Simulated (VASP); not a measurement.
# ReBr2 (Fm-3m) in VASP: further runs, part 2 of 2

VASP 6.6.1. Earlier steps stand in the parts before.

## 3. Single point, PBE, collinear spin

This run uses another cell than the first one, of 20.75 Å³/atom.

INCAR

```
SYSTEM = ReBr2
PREC = Accurate ; ENCUT = 520
EDIFF = 1E-6 ; ISMEAR = 0
SIGMA = 0.1 ; LREAL = .False.
LASPH = .True. ; NELM = 150
ALGO = Normal ; ISIF = 2
LWAVE = .False. ; LCHARG = .True.
ISPIN = 2 ; MAGMOM = 0.62 0 0
LORBIT = 11 ; LMAXMIX = 4
GGA = PE ; LELF = .True.
LVHAR = .True. ; NBANDS = 22
```

KPOINTS

```
regular mesh
0
Gamma
  6 6 6
  0 0 0
```

POSCAR

```
ReBr2
1.0
    0.0000000000      3.1454413821      3.1454413821
    3.1454413821      0.0000000000      3.1454413821
    3.1454413821      3.1454413821      0.0000000000
Re Br
1 2
Direct
    0.0000000000      0.0000000000      0.0000000000
    0.2500000000      0.2500000000      0.2500000000
    0.7500000000      0.7500000000      0.7500000000
```

Potentials or basis: VASP PAW PBE potentials, release 64 (Re, Br).

The run is started by

```bash
cat potpaw_PBE.64/Re/POTCAR potpaw_PBE.64/Br/POTCAR > POTCAR
mpirun -np 1 vasp_std > vasp.out
```

Wall time 2 min (1 thread of Intel Xeon 8259CL, shared host); peak memory 0.25 GiB.

It converged, with:

* Free energy: -12.9922 eV
* Pressure: 0.1 GPa
* Net moment: 0.00 μB per cell
* Valence electrons inside the program's atomic spheres: Re 5.57; Br 4.84

Levels at points of the mesh, in eV from the Fermi level:
Spin up:
| k point | band 6 | band 7 | band 8 | band 9 | band 10 | band 11 | band 12 | band 13 | band 14 | band 15 |
| --- | --- | --- | --- | --- | --- | --- | --- | --- | --- | --- |
| (0.00, 0.00, 0.00) | -3.47 | -3.47 | -3.47 | -1.73 | -1.73 | 1.06 | 1.99 | 1.99 | 1.99 | 3.30 |
| (0.50, 0.00, 0.00) | -5.58 | -5.37 | -5.37 | -1.39 | -1.39 | -0.37 | 1.72 | 1.72 | 4.02 | 5.18 |
| (0.50, 0.50, 0.00) | -4.28 | -4.28 | -2.28 | -2.07 | -0.96 | -0.33 | 0.97 | 0.97 | 3.31 | 5.25 |
Spin down:
```tsv
k point	band 7	band 8	band 9	band 10	band 11	band 12	band 13	band 14
(0.00, 0.00, 0.00)	-3.47	-3.47	-1.73	-1.73	1.06	1.99	1.99	1.99
(0.50, 0.00, 0.00)	-5.37	-5.37	-1.39	-1.39	-0.37	1.72	1.72	4.02
(0.50, 0.50, 0.00)	-4.28	-2.28	-2.07	-0.96	-0.33	0.97	0.97	3.31
```

Caveat: spin-orbit coupling is left out, which moves the levels of the heavy elements.

## 4. Single point, PBE, collinear spin

This run uses another cell than the first one, of 24.04 Å³/atom.

INCAR

```
SYSTEM = ReBr2
ALGO = Normal ; EDIFF = 1E-6
ENCUT = 520 ; GGA = PE
ISIF = 2 ; ISMEAR = 0
ISPIN = 2 ; LASPH = .TRUE.
LCHARG = .FALSE. ; LMAXMIX = 4
LORBIT = 11 ; LREAL = .FALSE.
LWAVE = .FALSE. ; MAGMOM = 1 0 0
NBANDS = 22 ; NELM = 150
PREC = Accurate ; SIGMA = 0.1
```

KPOINTS

```
k-points
0
G
  6 6 6
  0 0 0
```

POSCAR

```
ReBr2
1.0
    0.0000000000      3.3036017299      3.3036017299
    3.3036017299      0.0000000000      3.3036017299
    3.3036017299      3.3036017299      0.0000000000
Re Br
1 2
Direct
    0.0000000000      0.0000000000      0.0000000000
    0.2500000000      0.2500000000      0.2500000000
    0.7500000000      0.7500000000      0.7500000000
```

The run is started by

```bash
cat potpaw_PBE.64/Re/POTCAR potpaw_PBE.64/Br/POTCAR > POTCAR
mpirun -np 1 vasp_std > vasp.out
```

Wall time 2.1 min (1 thread of Intel Xeon 8259CL, shared host); peak memory 0.25 GiB.

The run converged. Its results:

* Free energy: -12.6484 eV
* Pressure: -9.6 GPa
* Net moment: 0.19 μB per cell
* Site moments: Re +0.18; Br -0.00 μB
* Valence electrons inside the program's atomic spheres: Re 5.31; Br 4.77

Levels at points of the mesh, in eV from the Fermi level:
Spin up:
```
           k point  band 8  band 9  band 10  band 11  band 12  band 13  band 14  band 15
(0.00, 0.00, 0.00)   -3.16   -1.21    -1.21     0.35     1.52     1.52     1.52     3.69
(0.50, 0.00, 0.00)   -4.68   -0.99    -0.99    -0.41     1.31     1.31     3.17     5.39
(0.50, 0.50, 0.00)   -2.22   -1.49    -0.67    -0.40     0.72     0.72     2.85     4.80
```
Spin down:
```csv
k point,band 7,band 8,band 9,band 10,band 11,band 12,band 13,band 14
"(0.00, 0.00, 0.00)",-3.16,-3.16,-1.15,-1.15,0.41,1.65,1.65,1.65
"(0.50, 0.00, 0.00)",-4.67,-4.67,-0.90,-0.90,-0.25,1.42,1.42,3.23
"(0.50, 0.50, 0.00)",-3.68,-2.22,-1.43,-0.60,-0.25,0.82,0.82,2.91
```

Caveat: the cell stands under tension; a moment this small can come from the mesh or the smearing; spin-orbit coupling is left out, which moves the levels of the heavy elements.

## 5. Single point, PBE

This run uses another cell than the first one, of 20.77 Å³/atom.

INCAR

```
SYSTEM = ReBr2
PREC     = Accurate       ! precision mode
ENCUT    = 520            ! plane-wave cutoff, eV
EDIFF    = 1E-7           ! SCF threshold, eV
ISMEAR   = 0              ! smearing method
SIGMA    = 0.1            ! smearing width, eV
LREAL    = .False.        ! projectors in reciprocal space
LASPH    = .True.         ! aspherical terms in the spheres
NELM     = 80             ! most SCF steps
ALGO     = Normal         ! electronic algorithm
ISIF     = 2              ! what is computed and relaxed
LWAVE    = .False.        ! write WAVECAR
LCHARG   = .False.        ! write CHGCAR
GGA      = PE             ! functional
NBANDS   = 18             ! bands
```

KPOINTS

```
regular mesh
0
Gamma
  12 12 12
  0 0 0
```

POSCAR

```
ReBr2
1.0
    0.0000000000      3.1465126226      3.1465126226
    3.1465126226      0.0000000000      3.1465126226
    3.1465126226      3.1465126226      0.0000000000
Re Br
1 2
Direct
    0.0000000000      0.0000000000      0.0000000000
    0.2500000000      0.2500000000      0.2500000000
    0.7500000000      0.7500000000      0.7500000000
```

The run is started by

```bash
cat potpaw_PBE.64/Re/POTCAR potpaw_PBE.64/Br/POTCAR > POTCAR
mpirun -np 1 vasp_std > vasp.out
```

It took 2.6 min on 1 thread of Intel Xeon 8259CL, shared host; peak memory 0.25 GiB.

The run converged. Its results:

```
Free energy            : -12.9811 eV
Pressure               : 0.1 GPa
Band gap on the k mesh : zero (an odd number of electrons rules out a gap without spin polarisation)
```

Levels at points of the mesh, in eV from the Fermi level:
```
           k point  band 7  band 8  band 9  band 10  band 11  band 12  band 13  band 14
(0.00, 0.00, 0.00)   -3.46   -3.46   -1.72    -1.72     1.06     2.00     2.00     2.00
(0.50, 0.00, 0.00)   -5.35   -5.35   -1.38    -1.38    -0.37     1.73     1.73     4.02
(0.50, 0.50, 0.00)   -4.27   -2.27   -2.05    -0.95    -0.32     0.98     0.98     3.31
```

Caveat: spin-orbit coupling is left out, which moves the levels of the heavy elements; an odd number of electrons without spin polarisation forces a metal; a magnetic or distorted state may lie lower.

## 6. Relaxation of cell and atoms, PBE, collinear spin

This run uses another cell than the first one, of 24.04 Å³/atom.

INCAR

```
SYSTEM = ReBr2
PREC = Accurate
ENCUT = 600
EDIFF = 1E-7
ISMEAR = 0
SIGMA = 0.1
LREAL = .False.
LASPH = .True.
NELM = 150
ALGO = Normal
ISIF = 3
LWAVE = .False.
LCHARG = .False.
ISPIN = 2
MAGMOM = 0.19 0 0
LORBIT = 11
LMAXMIX = 4
GGA = PE
IBRION = 2
NSW = 90
EDIFFG = -0.04
```

KPOINTS

```
regular mesh
0
Gamma
  4 4 4
  0 0 0
```

POSCAR

```
ReBr2
1.0
    0.0000000000      3.3036017299      3.3036017299
    3.3036017299      0.0000000000      3.3036017299
    3.3036017299      3.3036017299      0.0000000000
Re Br
1 2
Direct
    0.0000000000      0.0000000000      0.0000000000
    0.2500000000      0.2500000000      0.2500000000
    0.7500000000      0.7500000000      0.7500000000
```

Potentials or basis: VASP PAW PBE potentials, release 64 (Re, Br).

The run is started by

```bash
cat potpaw_PBE.64/Re/POTCAR potpaw_PBE.64/Br/POTCAR > POTCAR
mpirun -np 1 vasp_std > vasp.out
```

It took 4.1 min on 1 thread of Intel Xeon 8259CL, shared host; peak memory 0.29 GiB.

Results (log left out):

| Item | Value |
| --- | --- |
| Free energy | -12.9576 eV |
| Relaxed volume | 20.89 Å³/atom |
| Relaxed cell | a = 4.458 Å, b = 4.458 Å, c = 4.458 Å, α = 60.00°, β = 60.00°, γ = 60.00° |
| Space group after relaxing (to 0.1 Å) | Fm-3m (No. 225) |
| Energy gained by relaxing | 106.3 meV/atom |
| Ionic steps | 3 |
| Pressure after relaxing | -0.1 GPa |
| Net moment | 0.73 μB per cell |
| Site moments | Re +0.62; Br +0.01 μB |
| Valence electrons inside the program's atomic spheres | Re 5.55; Br 4.84 |

The path:
| step | energy change (eV) | largest force (eV/Å) | pressure (GPa) | volume (Å³) |
| --- | --- | --- | --- | --- |
| 1 | 0.0000 | 0.0000 | -9.35 | 72.11 |
| 2 | -0.2240 | 0.0000 | 7.85 | 58.43 |
| 3 | -0.3189 | 0.0000 | -0.10 | 62.67 |

Final structure:
```
Re Br
1.0
     0.00000    3.15261    3.15261
     3.15261    0.00000    3.15261
     3.15261    3.15261    0.00000
Re Br
1 2
Direct
  0.00000 0.00000 0.00000
  0.25000 0.25000 0.25000
  0.75000 0.75000 0.75000
```

Levels at points of the mesh, in eV from the Fermi level:
Spin up:
```csv
k point,band 8,band 9,band 10,band 11,band 12,band 13,band 14
"(0.00, 0.00, 0.00)",-3.49,-1.86,-1.86,0.89,1.69,1.69,1.69
"(0.50, 0.00, 0.00)",-5.37,-1.56,-1.56,-0.68,1.48,1.48,3.85
"(0.50, 0.50, 0.00)",-2.30,-2.18,-1.12,-0.63,0.75,0.75,3.14
```
Spin down:
```tsv
k point	band 8	band 9	band 10	band 11	band 12	band 13
(0.00, 0.00, 0.00)	-3.45	-1.64	-1.64	1.10	2.17	2.17
(0.50, 0.00, 0.00)	-5.33	-1.26	-1.26	-0.16	1.86	1.86
(0.50, 0.50, 0.00)	-2.29	-1.97	-0.87	-0.11	1.11	1.11
```

Caveat: the k points lie up to 0.43 Å⁻¹ apart in the final cell; spin-orbit coupling is left out, which moves the levels of the heavy elements.

## 7. Summary

| task | spin | cell | k mesh | cutoff (eV) | gap on the mesh (eV) | pressure (GPa) | moment (μB) |
| --- | --- | --- | --- | --- | --- | --- | --- |
| single point | collinear | a = 4.458 Å, angles 60.0°, 3 atoms | 4 × 4 × 4 | 520 | none | -0.1 | 0.73 |
| single point | collinear | a = 4.448 Å, angles 60.0°, 3 atoms | 6 × 6 × 6 | 520 | none | 0.1 | 0.00 |
| single point | collinear | a = 4.672 Å, angles 60.0°, 3 atoms | 6 × 6 × 6 | 520 | none | -9.6 | 0.19 |
| single point | off | a = 4.450 Å, angles 60.0°, 3 atoms | 12 × 12 × 12 | 520 | none | 0.1 | - |
| relaxation of cell and atoms | collinear | relaxed from a = 4.672 Å, angles 60.0°, 3 atoms | 4 × 4 × 4 | 600 | none | -0.1 | 0.73 |

Alike in all rows: level PBE; potentials or basis VASP PAW PBE potentials, release 64 (Re, Br); smearing gaussian 0.1 eV.

Caveats: some runs use coarse meshes; spin-orbit coupling is left out, which moves the levels of the heavy elements; the cell stands under tension (at least some runs); a moment this small can come from the mesh or the smearing (at least some runs); an odd number of electrons without spin polarisation forces a metal (at least some runs); a magnetic or distorted state may lie lower (at least some runs).

Absolute energies hang on the potentials; compare differences alone.
